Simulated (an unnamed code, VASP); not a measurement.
# MoN2: VASP beside the unnamed code

```
CELL_PARAMETERS angstrom
4.34805 0.00000 0.00000
0.00000 4.34805 0.00000
0.00000 0.00000 2.76746
ATOMIC_POSITIONS crystal
Mo 0.00000 0.00000 0.00000
Mo 0.50000 0.50000 0.00000
N 0.61165 0.88835 0.50000
N 0.38835 0.11165 0.50000
N 0.11165 0.61165 0.50000
N 0.88835 0.38835 0.50000
```

Alike in both runs: functional PBEsol; k mesh 6 × 6 × 10; occupations fermi-dirac, width 0.05 eV; no spin polarisation.

```csv
,VASP,unnamed code
version,VASP 6.6.1,unnamed code
potentials or method,"VASP PAW PBE potentials, release 64 (Mo_sv, N)",unnamed-code PAW
plane-wave cutoff (eV),520,420
valence electrons in the cell,48,48
task,single point,band structure
```

VASP gave:

* gap on the k mesh at the Fermi level (eV): none
* pressure (GPa): -13.5
* traceless stress, the component that is largest in VASP (GPa): -1.18
* rms of the force components (eV/Å): 0.074

Task: What did the unnamed code give for the same quantities?

Result: gap on the k mesh at the Fermi level (eV): none; pressure (GPa): -14.1; traceless stress, the component that is largest in VASP (GPa): -0.85; rms of the force components (eV/Å): 0.016.

VASP's potentials were made for PBE, not for PBEsol. Atom by atom the forces differ by 0.058 eV/Å (rms over components). A gap of «none» marks a metal or a gap that the smearing closes.

How long it took:

- unnamed code: 8.5 s of wall time on 2 threads of an Arm Neoverse V1, started by `dft run input.yaml --threads 2 --pin off --max-ram 5632MiB --backend cpu --events-out ev --progress --plain --runs-dir out`.

Each time is that of a single run on a host shared with other jobs, which can slow it. A time includes anything else that the run computed. The unnamed code was a development build.
